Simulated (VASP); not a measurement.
# Cu (Fd-3m) in VASP: single point with PBE

Aim: the single point of Cu with PBE.

Program: VASP 6.6.1. These are calculated values, not measurements. Logs are shortened: lines on timing, memory, paths and dates and some standing lists are left out, and cuts for length are marked.

### Step 1. The cell of the first run

The structure is cubic, space group Fd-3m (No. 227). Conventional cell: a = 5.318 Å, b = 5.318 Å, c = 5.318 Å, α = 90.00°, β = 90.00°, γ = 90.00°. Within 3.0 Å of Cu (site symmetry -43m) lie 4 Cu at 2.30 Å.

This isn't the form of Cu at room conditions, which is fcc.

### Step 2. Single point, PBE

The input, INCAR:

```
SYSTEM = Cu
ALGO = Normal ; EDIFF = 1E-6
ENCUT = 520 ; GGA = PE
ISIF = 2 ; ISMEAR = -1
LASPH = .TRUE. ; LCHARG = .FALSE.
LREAL = .FALSE. ; LWAVE = .FALSE.
NBANDS = 18 ; NELM = 80
PREC = Accurate ; SIGMA = 0.06122561905347299
```

The input, KPOINTS:

```
k-points
0
G
  35 35 35
  0 0 0
```

The input, POSCAR:

```
Cu
1.0
    0.0000000000      2.6587736729      2.6587736729
    2.6587736729      0.0000000000      2.6587736729
    2.6587736729      2.6587736729      0.0000000000
Cu
2
Direct
    0.0000000000      0.0000000000      0.0000000000
    0.2500000000      0.2500000000      0.2500000000
```

Potentials or basis: VASP PAW PBE potentials, release 64 (Cu).

On the command line:

```sh
$ cat potpaw_PBE.64/Cu/POTCAR > POTCAR
$ mpirun -np 1 vasp_std > vasp.out
```

OUTCAR:

```text
SYSTEM = Cu
   EDIFF = 1E-6
   ENCUT = 520
   GGA = PE
   ISIF = 2
   ISMEAR = -1
   LASPH = .TRUE.
   LREAL = .FALSE.
   NELM = 80
   PREC = Accurate

 ion  position               nearest neighbor table
   1  0.000  0.000  0.000-   2 2.30   2 2.30   2 2.30   2 2.30
   2  0.250  0.250  0.250-   1 2.30   1 2.30   1 2.30   1 2.30

  LATTYP: Found a face centered cubic cell.
 ALAT       =     5.3175473458

  Lattice vectors:

 A1 = (   0.0000000000,   2.6587736729,   2.6587736729)
 A2 = (   2.6587736729,   0.0000000000,   2.6587736729)
 A3 = (   2.6587736729,   2.6587736729,   0.0000000000)

Analysis of symmetry for initial positions (statically):
=====================================================================
 Subroutine PRICEL returns:
 Original cell was already a primitive cell.

 Routine SETGRP: Setting up the symmetry group for a
 face centered cubic supercell.

 Subroutine GETGRP returns: Found 48 space group operations
 (whereof 24 operations were pure point group operations)
 out of a pool of 48 trial point group operations.

The static configuration has the point symmetry T_d .
 The point group associated with its full space group is O_h .

Analysis of symmetry for dynamics (positions and initial velocities):
=====================================================================
 Subroutine PRICEL returns:
 Original cell was already a primitive cell.

 Routine SETGRP: Setting up the symmetry group for a
 face centered cubic supercell.

 Subroutine GETGRP returns: Found 48 space group operations
 (whereof 24 operations were pure point group operations)
 out of a pool of 48 trial point group operations.

The dynamic configuration has the point symmetry T_d .
 The point group associated with its full space group is O_h .

 Subroutine INISYM returns: Found 48 space group operations
 (whereof 24 operations are pure point group operations),
 and found     1 'primitive' translations

----------------------------------------------------------------------------------------

                                     Primitive cell

  volume of cell :      37.5902

  direct lattice vectors                    reciprocal lattice vectors
     0.000000000  2.658773673  2.658773673    -0.188056624  0.188056624  0.188056624
     2.658773673  0.000000000  2.658773673     0.188056624 -0.188056624  0.188056624
     2.658773673  2.658773673  0.000000000     0.188056624  0.188056624 -0.188056624

  length of vectors
     3.760073787  3.760073787  3.760073787     0.325723627  0.325723627  0.325723627

  position of ions in fractional coordinates (direct lattice)
     0.000000000  0.000000000  0.000000000
     0.250000000  0.250000000  0.250000000

  ion indices of the primitive-cell ions
   primitive index   ion index
                 1           1
                 2           2

----------------------------------------------------------------------------------------

 KPOINTS: k-points

Automatic generation of k-mesh.
 Grid dimensions read from file:
 generate k-points for:   35   35   35

 Generating k-lattice:

  Cartesian coordinates                     Fractional coordinates (reciprocal lattice)
    -0.005373046  0.005373046  0.005373046     0.028571429  0.000000000  0.000000000
     0.005373046 -0.005373046  0.005373046     0.000000000  0.028571429  0.000000000
     0.005373046  0.005373046 -0.005373046     0.000000000  0.000000000  0.028571429

  Length of vectors
     0.009306389  0.009306389  0.009306389

  Shift w.r.t. Gamma in fractional coordinates (k-lattice)
     0.000000000  0.000000000  0.000000000

 Subroutine IBZKPT returns following result:
 ===========================================

 Found   1140 irreducible k-points:

 Following reciprocal coordinates:
            Coordinates               Weight
  0.000000  0.000000  0.000000      1.000000
  0.028571  0.000000  0.000000      8.000000
  0.057143  0.000000  0.000000      8.000000
  0.085714  0.000000  0.000000      8.000000
  0.114286  0.000000  0.000000      8.000000
  0.142857  0.000000  0.000000      8.000000
[... 16 lines left out ...]
  0.142857  0.028571  0.000000     24.000000
  0.171429  0.028571  0.000000     24.000000
 [... further k-points ...]
   k-points           NKPTS =   1140   k-points in BZ     NKDIM =   1140   number of bands    NBANDS=     18
   number of dos      NEDOS =    301   number of ions     NIONS =      2
   total plane-waves  NPLWV =  21952
   dimension x,y,z NGX =    28 NGY =   28 NGZ =   28
   dimension x,y,z NGXF=    56 NGYF=   56 NGZF=   56
   ions per type =               2
   NGX,Y,Z   is equivalent  to a cutoff of  12.38, 12.38, 12.38 a.u.
   NGXF,Y,Z  is equivalent  to a cutoff of  24.76, 24.76, 24.76 a.u.
 SYSTEM =  Cu
   PREC   = accura    normal or accurate (medium, high low for compatibility)
   ISTART =      0    job   : 0-new  1-cont  2-samecut
   ICHARG =      2    charge: 1-file 2-atom 10-const
   ISPIN  =      1    spin polarized calculation?
   LNONCOLLINEAR =      F non collinear calculations
   LSORBIT =      F    spin-orbit coupling
   LASPH  =      T    aspherical Exc in radial PAW
   ENCUT  =  520.0 eV  38.22 Ry    6.18 a.u.   6.99  6.99  6.99*2*pi/ulx,y,z
   NELM   =     80;   NELMIN=  2; NELMDL= -5     # of ELM steps
   EDIFF  = 0.1E-05   stopping-criterion for ELM
   LREAL  =      F    real-space projection
   EDIFFG = 0.1E-04   stopping-criterion for IOM
   NSW    =      0    number of steps for IOM
   IBRION =     -1    ionic relax: 0-MD 1-quasi-New 2-CG
   NFREE  =      0    steps in history (QN), initial steepest desc. (CG)
   ISIF   =      2    stress and relaxation
   ISYM   =      2    0-nonsym 1-usesym 2-fastsym
   POTIM  = 0.5000    time-step for ionic-motion
   TEBEG  =    0.0;   TEEND  =   0.0 temperature during run
   PSTRESS=    0.0 pullay stress
   NELECT =      22.0000    total number of electrons
   NUPDOWN=      -1.0000    fix difference up-down
   EMIN   =  10.00;   EMAX   =-10.00  energy-range for DOS
   EFERMI =   0.00;   METHOD = LEGACY
   ISMEAR =    -1;   SIGMA  =   0.06  broadening in eV -4-tet -1-fermi 0-gaus
   EFERMI_NEDOS =   21; number of points for ismear=-14 and -15
   IALGO  =     38    algorithm
   IMIX   =      4    mixing-type and parameters
     AMIX     =   0.40;   BMIX     =  1.00
     AMIX_MAG =   1.60;   BMIX_MAG =  1.00
  volume/ion in A,a.u.               =      18.80       126.84
  Fermi-wavevector in a.u.,A,eV,Ry     =   1.369381  2.587755 25.513711  1.875205
  Thomas-Fermi vector in A             =   2.495262
   LORBIT       =      0    0 simple, 1 ext, 2 COOP (PROOUT), +10 PAW based schemes
   GGA     = PE    functional components
   LHFCALC =     F    Hartree Fock is set to
   AEXX    =    0.0000 exact exchange contribution
   IVDW    =     0    specifies the selected vdW correction
   LEPSILON=     F    determine dielectric tensor
   LRPA    =     F    only Hartree local field effects (RPA)
 non-spin polarized calculation
  energy-cutoff  :      520.00
  volume of cell :       37.59
 maximum number of plane-waves:      1033
   NGX = 13   NGY = 13   NGZ = 13

 number of electron      22.0000021 magnetization

 Free energy of the ion-electron system (eV)
  ---------------------------------------------------
  ext. energy  EPLUGINS =         0.00000000
  ---------------------------------------------------
  free energy    TOTEN  =        -5.40226891 eV

  energy without entropy =       -5.39251743  energy(sigma->0) =       -5.39739317

 E-fermi :   2.9261     XC(G=0):  -9.9590

 val. band max:        2.9216558214   @ k =  -0.4000   0.2857   0.0571
 cond. band min:       2.9281682006   @ k =  -0.4000   0.1429   0.0286
 fundamental gap:      0.0065123792
 Fermi energy:         2.9261065151

 k-point     1 :       0.0000    0.0000    0.0000
  band No.  band energies     occupation
      1      -3.4272      2.00000
      2      -0.0783      2.00000
      3      -0.0783      2.00000
      4      -0.0783      2.00000
      5      -0.0607      2.00000
      6      -0.0607      2.00000
[... 10 lines left out ...]
     17      13.6860      0.00000
     18      15.8924      0.00000

 k-point     2 :       0.0286    0.0000    0.0000
  band No.  band energies     occupation
      1      -3.4142      2.00000
      2      -0.0998      2.00000
      3      -0.0998      2.00000
      4      -0.0780      2.00000
      5      -0.0369      2.00000
      6      -0.0369      2.00000
[... 10 lines left out ...]
     17      13.9113      0.00000
     18      15.9303      0.00000

 k-point     3 :       0.0571    0.0000    0.0000
  band No.  band energies     occupation
      1      -3.3752      2.00000
      2      -0.1254      2.00000
      3      -0.1254      2.00000
      4      -0.0771      2.00000
      5      -0.0048      2.00000
      6      -0.0048      2.00000
[... 10 lines left out ...]
     17      14.1466      0.00000
     18      16.0467      0.00000

 k-point     4 :       0.0857    0.0000    0.0000
  band No.  band energies     occupation
      1      -3.3104      2.00000
      2      -0.1479      2.00000
      3      -0.1479      2.00000
      4      -0.0756      2.00000
      5       0.0281      2.00000
      6       0.0281      2.00000
[... 375 lines left out ...]
      4      -0.0731      2.00000
      5       0.0335      2.00000
      6       0.0709      2.00000
[... 10 lines left out ...]
     17      14.9024      0.00000
     18      16.2169      0.00000

 k-point    23 :       0.1429    0.0286    0.0000
  band No.  band energies     occupation
      1      -3.1350      2.00000
      2      -0.2035      2.00000
      3      -0.1518      2.00000
      4      -0.0700      2.00000
      5       0.0643      2.00000
      6       0.1015      2.00000
[... 10 lines left out ...]
     17      15.1703      0.00000
     18      16.2179      0.00000

 k-point    24 :       0.1714    0.0286    0.0000
  band No.  band energies     occupation
      1      -3.0042      2.00000
      2      -0.2158      2.00000
      3      -0.1629      2.00000
      4      -0.0658      2.00000
      5       0.0918      2.00000
      6       0.1294      2.00000
[... 10 lines left out ...]
     17      15.3723      0.00000
     18      16.1601      0.00000

 [... further k-points ...]
[... 5 lines left out ...]
  --------------------------------------------------------------------------------------
  -------------------------------------------------------------------------------------
  Total        0.2640985      0.2640985      0.2640985      0.0000000      0.0000000      0.0000000
  in kB       11.2564765     11.2564765     11.2564765      0.0000000      0.0000000      0.0000000
  external PRESSURE =      11.2564765 kB  Pullay stress =       0.0000000 kB

 VOLUME and BASIS-vectors are now :
 -----------------------------------------------------------------------------
  energy-cutoff  :      520.00
  volume of cell :       37.59
      direct lattice vectors                 reciprocal lattice vectors
     0.000000000  2.658773673  2.658773673    -0.188056624  0.188056624  0.188056624
     2.658773673  0.000000000  2.658773673     0.188056624 -0.188056624  0.188056624
     2.658773673  2.658773673  0.000000000     0.188056624  0.188056624 -0.188056624

 POSITION                                       TOTAL-FORCE (eV/Angst)
 -----------------------------------------------------------------------------------
      0.00000      0.00000      0.00000        -0.000000     -0.000000     -0.000000
      1.32939      1.32939      1.32939         0.000000      0.000000      0.000000
 -----------------------------------------------------------------------------------
    total drift:                                0.000000      0.000000      0.000000

  FREE ENERGIE OF THE ION-ELECTRON SYSTEM (eV)
  ---------------------------------------------------
  free  energy   TOTEN  =        -5.4022689053 eV

  energy  without entropy=       -5.3925174323  energy(sigma->0) =       -5.39739317
```

It took 6.7 min on 1 thread of Intel Xeon Platinum 8488C (Sapphire Rapids), shared host; peak memory 0.67 GiB.

What came out:

```
Free energy            : -5.4023 eV
Pressure               : 1.1 GPa
Band gap on the k mesh : zero (bands 11 and 12 overlap by 0.89 eV)
```
